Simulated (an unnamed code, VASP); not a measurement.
One calculation of ZnSe, two programs

INCAR

```
SYSTEM = ZnSe
PREC = Accurate ; ENCUT = 600
EDIFF = 1E-7 ; ISMEAR = -1
SIGMA = 0.02 ; LREAL = .False.
LASPH = .True. ; NELM = 80
ALGO = Normal ; ISIF = 3
LWAVE = .False. ; LCHARG = .False.
GGA = CA ; IBRION = 2
NSW = 80 ; EDIFFG = -0.01
```

The input KPOINTS:

```
regular mesh
0
Gamma
  8 8 8
  0 0 0
```

Contents of POSCAR:

```
ZnSe
1.0
    0.0000000000      2.8338000000      2.8338000000
    2.8338000000      0.0000000000      2.8338000000
    2.8338000000      2.8338000000      0.0000000000
Zn Se
1 1
Direct
    0.0000000000      0.0000000000      0.0000000000
    0.2500000000      0.2500000000      0.2500000000
```

Input for the unnamed code:

```yaml
crystal:
  lattice:
    - [0.0, 2.8338, 2.8338]
    - [2.8338, 0.0, 2.8338]
    - [2.8338, 2.8338, 0.0]
  atoms:
    - { symbol: Zn, position: [0.0, 0.0, 0.0] }
    - { symbol: Se, position: [0.25, 0.25, 0.25] }
  symmetry: { tolerance: 0.0003 }
hamiltonian:
  xc: lda
  pseudopotentials: { kind: paw, paw: { folder: soft_1 } }
basis:
  ecutwfc: 420
magnetization:
  spin_polarized: false
scf:
  occupations: { method: fermi_dirac, width: 0.02 }
kpoints:
  mp_grid: { grid: [8, 8, 8], shift: [0, 0, 0] }
output:
  forces: true
  stress: true
  eigenvalues: true
relax:
  max_steps: 60
  cell: {}
```

Alike in both runs: task relaxation of cell and atoms; functional LDA; k mesh 8 × 8 × 8; occupations fermi-dirac, width 0.02 eV; no spin polarisation.

|  | VASP | unnamed code |
| --- | --- | --- |
| version | VASP 6.6.1 | unnamed code |
| potentials or method | VASP PAW LDA potentials, release 64 (Zn, Se), cutoff 600 eV | PAW plane waves |
| valence electrons in the cell | 18 | 28 |

|  | VASP | unnamed code | unnamed code less VASP |
| --- | --- | --- | --- |
| gap on the k mesh at the Fermi level, each at its own relaxed structure (eV) | 1.27 | 1.25 | -0.024 |
| relaxed volume (Å³/atom) | 21.67 | 21.57 | -0.102 |
| relaxed cell length with the largest relative difference (Å) | 3.943 | 3.937 | -0.0062 |

LDA's correlation is that of Perdew and Zunger in VASP and of Perdew and Wang (1992) in the unnamed code. VASP's potentials hold 18 valence electrons a cell and the unnamed code's 28, so a difference there can come from the potentials and not from the codes.

Run times:

|  | unnamed code | VASP |
| --- | --- | --- |
| wall time | 6.3 s | not given |
| run on | 2 threads | 1 core |
| processor | Intel Xeon 6975P-C (Granite Rapids) | Intel Xeon 6975P-C (Granite Rapids) |
| launch command | `dft run input.yaml --threads 2 --pin off --max-ram 5632MiB --backend cpu --events-out ev --progress --plain --runs-dir out` | `mpirun -np 1 vasp_std > vasp.out` |

Each time is that of a single run on a shared host, so it is rough. The unnamed code's time covers its whole relaxation, of 5 steps. The unnamed code was a development build. These times show the scale of the cost.
